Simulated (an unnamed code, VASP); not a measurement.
# KF in VASP and in the unnamed code

Contents of POSCAR:

```
KF
1.0
    0.0398162011      2.6544134050      2.6544134050
    2.6544134050      0.0398162011      2.6544134050
    2.6942296061      2.6942296061      0.0000000000
K F
1 1
Direct
    0.0000000000      0.0000000000      0.0000000000
    0.5000000000      0.5000000000      0.5000000000
```

Contents of INCAR.step1:

```
PREC = Accurate ; ENCUT = 520
ISMEAR = -1 ; SIGMA = 0.02
LREAL = F ; LASPH = T
NELM = 100 ; NBANDS = 15
GGA = PE ; ALGO = Normal
EDIFF = 1E-4 ; LWAVE = T
LCHARG = F
```

INCAR.step2

```
PREC = Accurate ; ENCUT = 520
EDIFF = 1E-8 ; ISMEAR = -1
SIGMA = 0.02 ; LREAL = F
LASPH = T ; NELM = 100
ALGO = Normal ; ISIF = 2
LWAVE = F ; LCHARG = F
METAGGA = R2SCAN ; LMIXTAU = T
LEFG = T ; NBANDS = 15
ISTART = 1
```

The input KPOINTS:

```
Automatic mesh
0
Gamma
  9 9 9
```

Input for the unnamed code:

```yaml
crystal:
  lattice:
    - [0.0398162011, 2.654413405, 2.654413405]
    - [2.654413405, 0.0398162011, 2.654413405]
    - [2.6942296061, 2.6942296061, 0.0]
  atoms:
    - { symbol: K, position: [0.0, 0.0, 0.0] }
    - { symbol: F, position: [0.5, 0.5, 0.5] }
kpoints:
  mp_grid: { grid: [9, 9, 9] }
scf:
  occupations: { method: fermi_dirac, width: 0.02 }
hamiltonian:
  xc: r2scan
  pseudopotentials: { kind: all_electron, datasets: crystal }
output:
  forces: true
  stress: true
  eigenvalues: true
  efg: { contact_densities: true }
```

Change from the starting cell: xy shear strain of +3 %, crystal datasets.

Alike in both runs: task electric field gradients; functional r2SCAN; k mesh 9 × 9 × 9; occupations fermi-dirac, width 0.02 eV; no spin polarisation.

|  | VASP | unnamed code |
| --- | --- | --- |
| version | VASP 6.6.1 | unnamed code |
| potentials or method | VASP PAW PBE potentials, release 64 (K_sv, F), cutoff 520 eV | all-electron PAW with datasets made for the crystal, scalar-relativistic |

|  | VASP | unnamed code | unnamed code less VASP |
| --- | --- | --- | --- |
| gap on the k mesh at the Fermi level (eV) | 6.92 | 6.92 | +0.003 |
| pressure (GPa) | 0.1 | 0.2 | +0.02 |
| traceless stress, the component that is largest in VASP (GPa) | -0.37 | -0.37 | -0.001 |
| size of Vzz on the site where it differs most (V/Å²) | 3.2 | 3.3 | +0.09 |

VASP's potentials were made for PBE, not for r2SCAN. The unnamed code ran all-electron here, and VASP with PAW potentials.
